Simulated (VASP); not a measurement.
# Pt (Fm-3m) in VASP: single point with PBEsol

Aim: the single point of Pt with PBEsol.

Everything below comes from runs of VASP 6.6.1. Logs are shortened: lines on timing, memory, paths and dates and some standing lists are left out, and cuts for length are marked.

**1. The cell of the first run**

It takes space group Fm-3m (No. 225, cubic). Conventional cell: a = 3.918 Å, b = 3.918 Å, c = 3.918 Å, α = 90.00°, β = 90.00°, γ = 90.00°. Pt (site symmetry m-3m) has 12 Pt at 2.77 Å within 3.7 Å.

**2. Single point, PBEsol**

INCAR

```
  PREC = Accurate
  ENCUT = 500
  EDIFF = 1E-6
  ISMEAR = -4
  SIGMA = 0.1
  LREAL = F
  LASPH = T
  NELM = 120
  ALGO = Normal
  ISIF = 2
  LWAVE = F
  LCHARG = F
  GGA = PS
  NBANDS = 11
  GGA_COMPAT = F
```

KPOINTS

```
Automatic mesh
0
Gamma
  18 18 18
```

POSCAR

```
Pt
1.0
    0.0000000000      1.9589709032      1.9589709032
    1.9589709032      0.0000000000      1.9589709032
    1.9589709032      1.9589709032      0.0000000000
Pt
1
Direct
    0.0000000000      0.0000000000      0.0000000000
```

Potentials or basis: VASP PAW PBE potentials, release 64 (Pt).

Started as:

```bash
$ cat potpaw_PBE.64/Pt/POTCAR > POTCAR
$ mpirun -np 1 vasp_std > vasp.out
```

OUTCAR:

```text
PREC = Accurate
   ENCUT = 500
   EDIFF = 1E-6
   ISMEAR = -4
   LREAL = F
   LASPH = T
   NELM = 120
   ISIF = 2
   GGA = PS

 ion  position               nearest neighbor table
   1  0.000  0.000  0.000-

  LATTYP: Found a face centered cubic cell.
 ALAT       =     3.9179418064

  Lattice vectors:

 A1 = (   0.0000000000,   1.9589709032,   1.9589709032)
 A2 = (   1.9589709032,   0.0000000000,   1.9589709032)
 A3 = (   1.9589709032,   1.9589709032,   0.0000000000)

Analysis of symmetry for initial positions (statically):
=====================================================================
 Subroutine PRICEL returns:
 Original cell was already a primitive cell.

 Routine SETGRP: Setting up the symmetry group for a
 face centered cubic supercell.

 Subroutine GETGRP returns: Found 48 space group operations
 (whereof 48 operations were pure point group operations)
 out of a pool of 48 trial point group operations.

The static configuration has the point symmetry O_h .

Analysis of symmetry for dynamics (positions and initial velocities):
=====================================================================
 Subroutine PRICEL returns:
 Original cell was already a primitive cell.

 Routine SETGRP: Setting up the symmetry group for a
 face centered cubic supercell.

 Subroutine GETGRP returns: Found 48 space group operations
 (whereof 48 operations were pure point group operations)
 out of a pool of 48 trial point group operations.

The dynamic configuration has the point symmetry O_h .

 Subroutine INISYM returns: Found 48 space group operations
 (whereof 48 operations are pure point group operations),
 and found     1 'primitive' translations

----------------------------------------------------------------------------------------

                                     Primitive cell

  volume of cell :      15.0354

  direct lattice vectors                    reciprocal lattice vectors
     0.000000000  1.958970903  1.958970903    -0.255236052  0.255236052  0.255236052
     1.958970903  0.000000000  1.958970903     0.255236052 -0.255236052  0.255236052
     1.958970903  1.958970903  0.000000000     0.255236052  0.255236052 -0.255236052

  length of vectors
     2.770403220  2.770403220  2.770403220     0.442081811  0.442081811  0.442081811

  position of ions in fractional coordinates (direct lattice)
     0.000000000  0.000000000  0.000000000

  ion indices of the primitive-cell ions
   primitive index   ion index
                 1           1

----------------------------------------------------------------------------------------

 KPOINTS: Automatic mesh

Automatic generation of k-mesh.
 Grid dimensions read from file:
 generate k-points for:   18   18   18

 Generating k-lattice:

  Cartesian coordinates                     Fractional coordinates (reciprocal lattice)
    -0.014179781  0.014179781  0.014179781     0.055555556  0.000000000  0.000000000
     0.014179781 -0.014179781  0.014179781     0.000000000  0.055555556  0.000000000
     0.014179781  0.014179781 -0.014179781     0.000000000  0.000000000  0.055555556

  Length of vectors
     0.024560101  0.024560101  0.024560101

  Shift w.r.t. Gamma in fractional coordinates (k-lattice)
     0.000000000  0.000000000  0.000000000

 TETIRR: Found    806 inequivalent tetrahedra from    34992

 Subroutine IBZKPT returns following result:
 ===========================================

 Found    195 irreducible k-points:

 Following reciprocal coordinates:
            Coordinates               Weight
  0.000000  0.000000  0.000000      1.000000
  0.055556  0.000000  0.000000      8.000000
  0.111111  0.000000  0.000000      8.000000
  0.166667  0.000000  0.000000      8.000000
  0.222222  0.000000  0.000000      8.000000
  0.277778  0.000000  0.000000      8.000000
[... 16 lines left out ...]
 -0.277778  0.055556  0.000000     24.000000
 -0.222222  0.055556  0.000000     24.000000
 [... further k-points ...]
   k-points           NKPTS =    195   k-points in BZ     NKDIM =    195   number of bands    NBANDS=     11
   number of dos      NEDOS =    301   number of ions     NIONS =      1
   total plane-waves  NPLWV =   8000
   dimension x,y,z NGX =    20 NGY =   20 NGZ =   20
   dimension x,y,z NGXF=    40 NGYF=   40 NGZF=   40
   ions per type =               1
   NGX,Y,Z   is equivalent  to a cutoff of  12.00, 12.00, 12.00 a.u.
   NGXF,Y,Z  is equivalent  to a cutoff of  24.00, 24.00, 24.00 a.u.
 SYSTEM =  unknown system
   PREC   = accura    normal or accurate (medium, high low for compatibility)
   ISTART =      0    job   : 0-new  1-cont  2-samecut
   ICHARG =      2    charge: 1-file 2-atom 10-const
   ISPIN  =      1    spin polarized calculation?
   LNONCOLLINEAR =      F non collinear calculations
   LSORBIT =      F    spin-orbit coupling
   LASPH  =      T    aspherical Exc in radial PAW
   ENCUT  =  500.0 eV  36.75 Ry    6.06 a.u.   5.05  5.05  5.05*2*pi/ulx,y,z
   NELM   =    120;   NELMIN=  2; NELMDL= -5     # of ELM steps
   EDIFF  = 0.1E-05   stopping-criterion for ELM
   LREAL  =      F    real-space projection
   EDIFFG = 0.1E-04   stopping-criterion for IOM
   NSW    =      0    number of steps for IOM
   IBRION =     -1    ionic relax: 0-MD 1-quasi-New 2-CG
   NFREE  =      0    steps in history (QN), initial steepest desc. (CG)
   ISIF   =      2    stress and relaxation
   ISYM   =      2    0-nonsym 1-usesym 2-fastsym
   POTIM  = 0.5000    time-step for ionic-motion
   TEBEG  =    0.0;   TEEND  =   0.0 temperature during run
   PSTRESS=    0.0 pullay stress
   NELECT =      10.0000    total number of electrons
   NUPDOWN=      -1.0000    fix difference up-down
   EMIN   =  10.00;   EMAX   =-10.00  energy-range for DOS
   EFERMI =   0.00;   METHOD = LEGACY
   ISMEAR =    -4;   SIGMA  =   0.10  broadening in eV -4-tet -1-fermi 0-gaus
   EFERMI_NEDOS =   21; number of points for ismear=-14 and -15
   IALGO  =     38    algorithm
   IMIX   =      4    mixing-type and parameters
     AMIX     =   0.40;   BMIX     =  1.00
     AMIX_MAG =   1.60;   BMIX_MAG =  1.00
  volume/ion in A,a.u.               =      15.04       101.46
  Fermi-wavevector in a.u.,A,eV,Ry     =   1.429015  2.700447 27.784245  2.042084
  Thomas-Fermi vector in A             =   2.549015
   LORBIT       =      0    0 simple, 1 ext, 2 COOP (PROOUT), +10 PAW based schemes
   GGA     = PS    functional components
   LHFCALC =     F    Hartree Fock is set to
   AEXX    =    0.0000 exact exchange contribution
   IVDW    =     0    specifies the selected vdW correction
   LEPSILON=     F    determine dielectric tensor
   LRPA    =     F    only Hartree local field effects (RPA)
 non-spin polarized calculation
 Fermi weights with tetrahedron method witout Bloechl corrections
  energy-cutoff  :      500.00
  volume of cell :       15.04
 maximum number of plane-waves:       392
   NGX = 11   NGY = 11   NGZ = 11

 number of electron      10.0000001 magnetization

 Free energy of the ion-electron system (eV)
  ---------------------------------------------------
  ext. energy  EPLUGINS =         0.00000000
  ---------------------------------------------------
  free energy    TOTEN  =        -6.93797808 eV

  energy without entropy =       -6.93797808  energy(sigma->0) =       -6.93797808

 E-fermi :  11.1347     XC(G=0): -13.6463

 val. band max:       11.2332292043   @ k =   0.4444   0.1667   0.0000
 cond. band min:      10.9261694423   @ k =   0.3889   0.1111   0.0000
 fundamental gap:     -0.3070597620
 Fermi energy:        11.1346653762

 k-point     1 :       0.0000    0.0000    0.0000
  band No.  band energies     occupation
      1       0.8245      2.00000
      2       7.3306      2.00000
      3       7.3306      2.00000
      4       7.3306      2.00000
      5       9.5205      2.00000
      6       9.5205      2.00000
      7      25.7702      0.00000
      8      30.7454      0.00000
      9      30.7454      0.00000
     10      30.7454      0.00000
     11      36.0551      0.00000

 k-point     2 :       0.0556    0.0000    0.0000
  band No.  band energies     occupation
      1       0.9494      2.00000
      2       7.2737      2.00000
      3       7.3809      2.00000
      4       7.3809      2.00000
      5       9.4919      2.00000
      6       9.4919      2.00000
      7      25.9665      0.00000
      8      30.0710      0.00000
      9      30.9381      0.00000
     10      30.9381      0.00000
     11      36.8016      0.00000

 k-point     3 :       0.1111    0.0000    0.0000
  band No.  band energies     occupation
      1       1.3130      2.00000
      2       7.1274      2.00000
      3       7.5125      2.00000
      4       7.5125      2.00000
      5       9.4303      2.00000
      6       9.4303      2.00000
      7      26.5016      0.00000
      8      28.6619      0.00000
      9      31.4984      0.00000
     10      31.4984      0.00000
     11      37.6428      0.00000

 k-point     4 :       0.1667    0.0000    0.0000
  band No.  band energies     occupation
      1       1.8760      2.00000
      2       6.9630      2.00000
      3       7.6612      2.00000
      4       7.6612      2.00000
      5       9.4127      2.00000
      6       9.4127      2.00000
      7      27.0354      0.00000
      8      27.2030      0.00000
      9      32.3690      0.00000
     10      32.3690      0.00000
     11      36.0881      0.00000

 k-point     5 :       0.2222    0.0000    0.0000
  band No.  band energies     occupation
      1       2.5508      2.00000
      2       6.9021      2.00000
      3       7.7267      2.00000
      4       7.7267      2.00000
      5       9.5492      2.00000
      6       9.5492      2.00000
      7      25.3410      0.00000
      8      27.5877      0.00000
      9      33.4022      0.00000
     10      33.4022      0.00000
     11      34.7952      0.00000
[... 211 lines left out ...]
 k-point    21 :      -0.3889    0.0556    0.0000
  band No.  band energies     occupation
      1       3.8432      2.00000
      2       7.3015      2.00000
      3       7.4264      2.00000
      4       8.9342      2.00000
      5      10.6899      2.00000
      6      11.4623      0.22364
      7      18.8154      0.00000
      8      25.8783      0.00000
      9      30.0296      0.00000
     10      31.3165      0.00000
     11      37.6597      0.00000

 k-point    22 :      -0.3333    0.0556    0.0000
  band No.  band energies     occupation
      1       3.7495      2.00000
      2       7.4331      2.00000
      3       7.5481      2.00000
      4       7.9375      2.00000
      5      10.2081      2.00000
      6      10.9550      1.40248
      7      20.8043      0.00000
      8      26.4454      0.00000
      9      30.7822      0.00000
     10      32.7580      0.00000
     11      35.9524      0.00000

 k-point    23 :      -0.2778    0.0556    0.0000
  band No.  band energies     occupation
      1       3.4462      2.00000
      2       7.1447      2.00000
      3       7.6171      2.00000
      4       7.6941      2.00000
      5       9.7100      2.00000
      6      10.4485      1.99911
      7      22.8754      0.00000
      8      27.1710      0.00000
      9      31.7102      0.00000
     10      34.3396      0.00000
     11      34.5760      0.00000

 k-point    24 :      -0.2222    0.0556    0.0000
  band No.  band energies     occupation
      1       2.8802      2.00000
      2       6.8263      2.00000
      3       7.7276      2.00000
      4       7.7966      2.00000
      5       9.3187      2.00000
      6      10.0059      2.00000
      7      24.8139      0.00000
      8      27.6911      0.00000
      9      32.2145      0.00000
     10      33.6242      0.00000
     11      34.8828      0.00000

 [... further k-points ...]

------------------------ aborting loop because EDIFF is reached ----------------------------------------

  FORCE on cell =-STRESS in cart. coord.  units (eV):
  Direction    XX          YY          ZZ          XY          YZ          ZX
  --------------------------------------------------------------------------------------
  -------------------------------------------------------------------------------------
  Total       -0.0039341     -0.0039341     -0.0039341      0.0000000      0.0000000      0.0000000
  in kB       -0.4192202     -0.4192202     -0.4192202      0.0000000      0.0000000      0.0000000
  external PRESSURE =      -0.4192202 kB  Pullay stress =       0.0000000 kB

 VOLUME and BASIS-vectors are now :
 -----------------------------------------------------------------------------
  energy-cutoff  :      500.00
  volume of cell :       15.04
      direct lattice vectors                 reciprocal lattice vectors
     0.000000000  1.958970903  1.958970903    -0.255236052  0.255236052  0.255236052
     1.958970903  0.000000000  1.958970903     0.255236052 -0.255236052  0.255236052
     1.958970903  1.958970903  0.000000000     0.255236052  0.255236052 -0.255236052

 POSITION                                       TOTAL-FORCE (eV/Angst)
 -----------------------------------------------------------------------------------
      0.00000      0.00000      0.00000         0.000000     -0.000000     -0.000000
 -----------------------------------------------------------------------------------
    total drift:                                0.000000      0.000000     -0.000000

  FREE ENERGIE OF THE ION-ELECTRON SYSTEM (eV)
  ---------------------------------------------------
  free  energy   TOTEN  =        -6.9379780787 eV

  energy  without entropy=       -6.9379780787  energy(sigma->0) =       -6.93797808
```

Wall time 13 s (1 thread of Intel Xeon 8481C, shared host); peak memory 0.15 GiB.

What came out:

```
Free energy            : -6.9380 eV
Pressure               : 0.0 GPa
Band gap on the k mesh : zero (bands 5 and 6 overlap by 2.24 eV)
```

Caveat: the PAW data sets were made with another functional, which shifts forces and pressure a little; spin-orbit coupling is left out, which moves the levels of the heavy elements; tetrahedron occupations give inexact forces and stress in metals.
